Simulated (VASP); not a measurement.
Input of a VASP 6.6.1 run:

File INCAR:

```
SYSTEM = Al2O3
PREC     = Accurate       ! precision mode
ENCUT    = 600            ! plane-wave cutoff, eV
EDIFF    = 1E-6           ! SCF threshold, eV
ISMEAR   = 0              ! smearing method
SIGMA    = 0.05           ! smearing width, eV
LREAL    = .FALSE.        ! projectors in reciprocal space
LASPH    = .TRUE.         ! aspherical terms in the spheres
NELM     = 120            ! most SCF steps
ALGO     = Normal         ! electronic algorithm
ISIF     = 2              ! what is computed and relaxed
LWAVE    = .FALSE.        ! write WAVECAR
LCHARG   = .FALSE.        ! write CHGCAR
GGA      = PS             ! functional
NBANDS   = 20             ! bands
GGA_COMPAT= .FALSE.
```

KPOINTS

```
Automatic mesh
0
G
  7 7 7
  0 0 0
```

POSCAR

```
Al2O3
1.0
    1.5008430000      0.8665120000      5.8532147100
   -1.5008430000      0.8665120000      5.8532147100
    0.0000000000     -1.7330250000      5.8532147100
Al O
2 3
Direct
    0.8070610000      0.8070610000      0.8070610000
    0.3067400000      0.3067400000      0.3067400000
    0.9718270000      0.9718270000      0.9718270000
    0.4178760000      0.4178760000      0.4178760000
    0.1934950000      0.1934950000      0.1934950000
```

Potentials or basis: VASP PAW PBE potentials, release 64 (Al, O).

Command:

```console
$ cat potpaw_PBE.64/Al/POTCAR potpaw_PBE.64/O/POTCAR > POTCAR
$ mpirun -np 1 vasp_std > vasp.out
```

(1) Estimate the band gap on the k mesh.

(2) Predict the largest force.

(3) Predict the pressure.

Answers

(1) 4.11 eV.

(2) 0.075 eV/Å.

(3) -0.5 GPa.

Caveat: the stress differs along the axes, from -5 to 2 GPa; the PAW data sets were made with another functional, which shifts forces and pressure a little.

Run time: the PBEsol single point behind this (5 atoms in its input) took 3.2 min (wall time) on one MPI rank of Intel Xeon Platinum 8375C (Ice Lake). The host was shared with other jobs.
